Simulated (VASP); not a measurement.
# La2Ag2Sb5 (a cell with a defect) in VASP: further runs

The runs below take La2Ag2Sb5 (a cell with a defect) through single point, with PBE+D4.

Everything below comes from runs of VASP 6.6.1. Logs are shortened: lines on timing, memory, paths and dates and some standing lists are left out, and cuts for length are marked.

## (1) The cell of the first run

The cell holds a defect, 9 atoms: a = 4.381 Å, b = 4.357 Å, c = 10.790 Å, α = 90.58°, β = 89.79°, γ = 90.12°.

## (2) Single point, PBE+D4

File INCAR:

```
  PREC = Accurate
  ENCUT = 520
  EDIFF = 1E-6
  ISMEAR = 0
  SIGMA = 0.1
  LREAL = F
  LASPH = T
  NELM = 100
  ALGO = Normal
  ISIF = 2
  LWAVE = F
  LCHARG = T
  GGA = PE
  IVDW = 13
  LELF = T
  LVHAR = T
  NBANDS = 44
```

File KPOINTS:

```
Automatic mesh
0
Gamma
  3 3 2
```

File POSCAR:

```
La2Ag2Sb5
1.0
    4.3806900000     -0.0044630000      0.0080240000
   -0.0044630000      4.3568010000     -0.0222230000
    0.0198560000     -0.0549950000     10.7896410000
Ag La Sb
2 2 5
Direct
    0.7580789279      0.2321832601      0.9832521752
    0.2668413508      0.7378262660     -0.0053041081
    0.2320614582      0.2635016340      0.7668059332
    0.7720301410      0.7729280631      0.2226963817
    0.2336676866      0.2332096605      0.3251972581
    0.7559105975      0.7693037359      0.6880744976
    0.7571683341      0.2429859065      0.5034093680
    0.2540639151      0.7319568204      0.4975055859
    0.1943646472      0.2383157126      0.1074404151
```

Potentials or basis: VASP PAW PBE potentials, release 64 (Ag, La, Sb).

Command:

```sh
$ cat potpaw_PBE.64/Ag/POTCAR potpaw_PBE.64/La/POTCAR potpaw_PBE.64/Sb/POTCAR > POTCAR
$ mpirun -np 1 vasp_std > vasp.out
```

OUTCAR:

```text
PREC = Accurate
   ENCUT = 520
   EDIFF = 1E-6
   ISMEAR = 0
   LREAL = F
   LASPH = T
   NELM = 100
   ISIF = 2
   GGA = PE
   IVDW = 13

 ion  position               nearest neighbor table
   1  0.758  0.232  0.983-   9 2.34   9 2.81   2 3.04   2 3.08   2 3.11   3 3.12   2 3.13   4 3.28
                             3 3.29   4 3.48
   2  0.267  0.738  0.995-   9 2.51   9 2.52   1 3.04   1 3.08   1 3.11   1 3.13   3 3.20   4 3.28
                             4 3.32   3 3.38
   3  0.232  0.264  0.767-   6 3.11   1 3.12   6 3.16   2 3.20   6 3.25   1 3.29   6 3.29   2 3.38
                             7 3.53   8 3.57   7 3.65   9 3.68   8 3.70
   4  0.772  0.773  0.223-   9 3.02   5 3.05   9 3.22   2 3.28   5 3.28   1 3.28   5 3.31   2 3.32
                             1 3.48   9 3.49   5 3.51   7 3.64   9 3.65   8 3.65   8 3.73
   5  0.234  0.233  0.325-   9 2.36   7 2.83   8 2.85   8 2.88   7 3.00   4 3.05   4 3.28   4 3.31
                             4 3.51
   6  0.756  0.769  0.688-   7 2.88   8 3.00   8 3.02   7 3.02   3 3.11   3 3.16   3 3.25   3 3.29

   7  0.757  0.243  0.503-   5 2.83   6 2.88   5 3.00   6 3.02   8 3.04   8 3.07   8 3.12   8 3.13
                             3 3.53   4 3.64   3 3.65
   8  0.254  0.732  0.498-   5 2.85   5 2.88   6 3.00   6 3.02   7 3.04   7 3.07   7 3.12   7 3.13
                             3 3.57   4 3.65   3 3.70   4 3.73
   9  0.194  0.238  0.107-   1 2.34   5 2.36   2 2.51   2 2.52   1 2.81   4 3.02   4 3.22   4 3.49
                             4 3.65   3 3.68

  LATTYP: Found a triclinic cell.
 ALAT       =     4.3568599626
 B/A-ratio  =     1.4166319328
 C/A-ratio  =     2.8665351458
 COS(alpha) =     0.0012630993
 COS(beta)  =     0.3583847725
 COS(gamma) =     0.7044428908

  Lattice vectors:

 A1 = (  -0.0044630000,   4.3568010000,  -0.0222230000)
 A2 = (   4.3762270000,   4.3523380000,  -0.0141990000)
 A3 = (  -4.4050090000,   4.4162590000, -10.8198880000)

Analysis of symmetry for initial positions (statically):
=====================================================================
 Subroutine PRICEL returns:
 Original cell was already a primitive cell.

 Routine SETGRP: Setting up the symmetry group for a
 triclinic supercell.

 Subroutine GETGRP returns: Found  1 space group operations
 (whereof  1 operations were pure point group operations)
 out of a pool of  2 trial point group operations.

The static configuration has the point symmetry C_1 .

Analysis of symmetry for dynamics (positions and initial velocities):
=====================================================================
 Subroutine PRICEL returns:
 Original cell was already a primitive cell.

 Routine SETGRP: Setting up the symmetry group for a
 triclinic supercell.

 Subroutine GETGRP returns: Found  1 space group operations
 (whereof  1 operations were pure point group operations)
 out of a pool of  2 trial point group operations.

The dynamic configuration has the point symmetry C_1 .

 Subroutine INISYM returns: Found  1 space group operations
 (whereof  1 operations are pure point group operations),
 and found     1 'primitive' translations

----------------------------------------------------------------------------------------

                                     Primitive cell

  volume of cell :     205.9226

  direct lattice vectors                    reciprocal lattice vectors
     4.380690000 -0.004463000  0.008024000     0.228275545  0.000231703 -0.000418911
    -0.004463000  4.356801000 -0.022223000     0.000231703  0.229532408  0.001169505
     0.019856000 -0.054995000 10.789641000    -0.000169286  0.000472587  0.092684210

  length of vectors
     4.380699622  4.356859963 10.789799424     0.228276047  0.229535504  0.092685569

  position of ions in fractional coordinates (direct lattice)
     0.758078928  0.232183260  0.983252175
     0.266841351  0.737826266  0.994695892
     0.232061458  0.263501634  0.766805933
     0.772030141  0.772928063  0.222696382
     0.233667687  0.233209661  0.325197258
     0.755910597  0.769303736  0.688074498
     0.757168334  0.242985907  0.503409368
     0.254063915  0.731956820  0.497505586
     0.194364647  0.238315713  0.107440415

  ion indices of the primitive-cell ions
   primitive index   ion index
                 1           1
                 2           2
                 3           3
                 4           4
                 5           5
                 6           6
                 7           7
                 8           8
                 9           9

----------------------------------------------------------------------------------------

 KPOINTS: Automatic mesh

Automatic generation of k-mesh.
 Grid dimensions read from file:
 generate k-points for:    3    3    2

 Generating k-lattice:

  Cartesian coordinates                     Fractional coordinates (reciprocal lattice)
     0.076091848  0.000077234 -0.000139637     0.333333333  0.000000000  0.000000000
     0.000077234  0.076510803  0.000389835     0.000000000  0.333333333  0.000000000
    -0.000084643  0.000236293  0.046342105     0.000000000  0.000000000  0.500000000

  Length of vectors
     0.076092016  0.076511835  0.046342785

  Shift w.r.t. Gamma in fractional coordinates (k-lattice)
     0.000000000  0.000000000  0.000000000

 Subroutine IBZKPT returns following result:
 ===========================================

 Found     10 irreducible k-points:

 Following reciprocal coordinates:
            Coordinates               Weight
  0.000000  0.000000  0.000000      1.000000
  0.333333 -0.000000 -0.000000      2.000000
  0.000000  0.333333 -0.000000      2.000000
  0.333333  0.333333  0.000000      2.000000
 -0.333333  0.333333  0.000000      2.000000
 -0.000000  0.000000  0.500000      1.000000
  0.333333  0.000000  0.500000      2.000000
  0.000000  0.333333  0.500000      2.000000
  0.333333  0.333333  0.500000      2.000000
 -0.333333  0.333333  0.500000      2.000000
   k-points           NKPTS =     10   k-points in BZ     NKDIM =     10   number of bands    NBANDS=     44
   number of dos      NEDOS =    301   number of ions     NIONS =      9
   total plane-waves  NPLWV =  92160
   dimension x,y,z NGX =    36 NGY =   32 NGZ =   80
   dimension x,y,z NGXF=    72 NGYF=   64 NGZF=  160
   ions per type =               2   2   5
   NGX,Y,Z   is equivalent  to a cutoff of  13.66, 12.21, 12.33 a.u.
   NGXF,Y,Z  is equivalent  to a cutoff of  27.32, 24.42, 24.65 a.u.
 SYSTEM =  unknown system
   PREC   = accura    normal or accurate (medium, high low for compatibility)
   ISTART =      0    job   : 0-new  1-cont  2-samecut
   ICHARG =      2    charge: 1-file 2-atom 10-const
   ISPIN  =      1    spin polarized calculation?
   LNONCOLLINEAR =      F non collinear calculations
   LSORBIT =      F    spin-orbit coupling
   LASPH  =      T    aspherical Exc in radial PAW
   ENCUT  =  520.0 eV  38.22 Ry    6.18 a.u.   8.15  8.10 20.06*2*pi/ulx,y,z
   NELM   =    100;   NELMIN=  2; NELMDL= -5     # of ELM steps
   EDIFF  = 0.1E-05   stopping-criterion for ELM
   LREAL  =      F    real-space projection
[... 7 lines left out ...]
   TEBEG  =    0.0;   TEEND  =   0.0 temperature during run
   PSTRESS=    0.0 pullay stress
   NELECT =      69.0000    total number of electrons
   NUPDOWN=      -1.0000    fix difference up-down
   EMIN   =  10.00;   EMAX   =-10.00  energy-range for DOS
   EFERMI =   0.00;   METHOD = LEGACY
   ISMEAR =     0;   SIGMA  =   0.10  broadening in eV -4-tet -1-fermi 0-gaus
   EFERMI_NEDOS =   21; number of points for ismear=-14 and -15
   IALGO  =     38    algorithm
   IMIX   =      4    mixing-type and parameters
     AMIX     =   0.40;   BMIX     =  1.00
     AMIX_MAG =   1.60;   BMIX_MAG =  1.00
  volume/ion in A,a.u.               =      22.88       154.40
  Fermi-wavevector in a.u.,A,eV,Ry     =   1.137077  2.148764 17.591570  1.292944
  Thomas-Fermi vector in A             =   2.273782
   LORBIT       =      0    0 simple, 1 ext, 2 COOP (PROOUT), +10 PAW based schemes
   GGA     = PE    functional components
   LHFCALC =     F    Hartree Fock is set to
   AEXX    =    0.0000 exact exchange contribution
   IVDW    =    13    specifies the selected vdW correction
   LEPSILON=     F    determine dielectric tensor
   LRPA    =     F    only Hartree local field effects (RPA)
 non-spin polarized calculation
 Gauss-broadening in eV      SIGMA  =   0.10
  energy-cutoff  :      520.00
  volume of cell :      205.92
 maximum number of plane-waves:      5570
 NGX is ok and might be reduce to    36
   NGX = 17   NGY = 17   NGZ = 41

 number of electron      68.9999998 magnetization

 Free energy of the ion-electron system (eV)
  ---------------------------------------------------
  ext. energy  EPLUGINS =         0.00000000
  ---------------------------------------------------
  free energy    TOTEN  =       -33.09327182 eV

  energy without entropy =      -33.06365759  energy(sigma->0) =      -33.07846471

 E-fermi :  10.6609     XC(G=0): -10.9743

 val. band max:       10.6580394419   @ k =   0.3333  -0.0000  -0.0000
 cond. band min:      10.6966324373   @ k =  -0.3333   0.3333   0.5000
 fundamental gap:      0.0385929954
 Fermi energy:        10.6609457248

 k-point     1 :       0.0000    0.0000    0.0000
  band No.  band energies     occupation
      1     -22.2345      2.00000
      2     -22.0496      2.00000
      3      -6.2401      2.00000
      4      -6.1940      2.00000
      5      -6.1014      2.00000
      6      -6.0395      2.00000
[... 36 lines left out ...]
     43      12.5450      0.00000
     44      12.5857      0.00000

 k-point     2 :       0.3333   -0.0000   -0.0000
  band No.  band energies     occupation
      1     -22.2230      2.00000
      2     -22.0401      2.00000
      3      -6.5882      2.00000
      4      -6.1261      2.00000
      5      -6.0877      2.00000
      6      -6.0696      2.00000
[... 368 lines left out ...]
 k-point    10 :      -0.3333    0.3333    0.5000
  band No.  band energies     occupation
      1     -22.2109      2.00000
      2     -22.0301      2.00000
      3      -6.4981      2.00000
      4      -6.3244      2.00000
      5      -6.0594      2.00000
      6      -6.0103      2.00000
[... 36 lines left out ...]
     43      12.6385      0.00000
     44      12.6977      0.00000

------------------------ aborting loop because EDIFF is reached ----------------------------------------

  DFT-D4 for vdW energy calculation

  Edisp (eV):   -5.13287

  FORCE on cell =-STRESS in cart. coord.  units (eV):
  Direction    XX          YY          ZZ          XY          YZ          ZX
  --------------------------------------------------------------------------------------
  -------------------------------------------------------------------------------------
  Total      22.36205    22.31060    38.32112     1.11903    -0.18730     3.94568
  in kB     173.98753   173.58723   298.15678     8.70662    -1.45730    30.69927
  external pressure =      215.24 kB  Pullay stress =        0.00 kB

 VOLUME and BASIS-vectors are now :
 -----------------------------------------------------------------------------
  energy-cutoff  :      520.00
  volume of cell :      205.92
      direct lattice vectors                 reciprocal lattice vectors
     4.380690000 -0.004463000  0.008024000     0.228275545  0.000231703 -0.000418911
    -0.004463000  4.356801000 -0.022223000     0.000231703  0.229532408  0.001169505
     0.019856000 -0.054995000 10.789641000    -0.000169286  0.000472587  0.092684210

 POSITION                                       TOTAL-FORCE (eV/Angst)
 -----------------------------------------------------------------------------------
      3.33940      0.95412     10.60986        -3.461905      0.056584     -2.590878
      1.18541      3.15867     10.71816         0.707507     -0.099674     -1.999543
      1.03064      1.10482      8.26957         0.727023      0.239191     -0.766737
      3.38300      3.35180      2.39183        -1.734152     -1.174907      0.867285
      1.02904      0.99712      3.50545         1.508259      0.349660      4.075276
      3.32164      3.31049      7.41305        -0.537199     -0.253007      3.076099
      3.32583      1.02758      5.43228        -0.747282      0.154340      0.634789
      1.11959      3.16050      5.35368         0.509886     -0.087946      0.778319
      0.85252      1.03152      1.15551         3.027862      0.815759     -4.074611
 -----------------------------------------------------------------------------------
    total drift:                                0.000814      0.000619      0.001029

  FREE ENERGIE OF THE ION-ELECTRON SYSTEM (eV)
  ---------------------------------------------------
  free  energy   TOTEN  =       -38.2261458264 eV

  energy  without entropy=      -38.1965315899  energy(sigma->0) =      -38.21133871
```

Run time: 2.5 min. Hardware: 1 thread of Intel Xeon Platinum 8259CL at 2.50GHz (Skylake/Cascade Lake), shared host; peak memory 0.34 GiB.

What came out:

* Free energy: -38.2261 eV
* Pressure: 21.5 GPa
* Largest force: 5.142 eV/Å
* Dispersion energy per atom: -0.570 eV

Forces on the atoms (eV/Å):
```
Ag  -3.462  0.057 -2.591
Ag   0.708 -0.100 -2.000
La   0.727  0.239 -0.767
La  -1.734 -1.175  0.867
Sb   1.508  0.350  4.075
Sb  -0.537 -0.253  3.076
Sb  -0.747  0.154  0.635
Sb   0.510 -0.088  0.778
Sb   3.028  0.816 -4.075
```

Caveat: the k points lie up to 0.48 Å⁻¹ apart; spin-orbit coupling is left out, which moves the levels of the heavy elements.

(Part 1 of 2 ends here.)
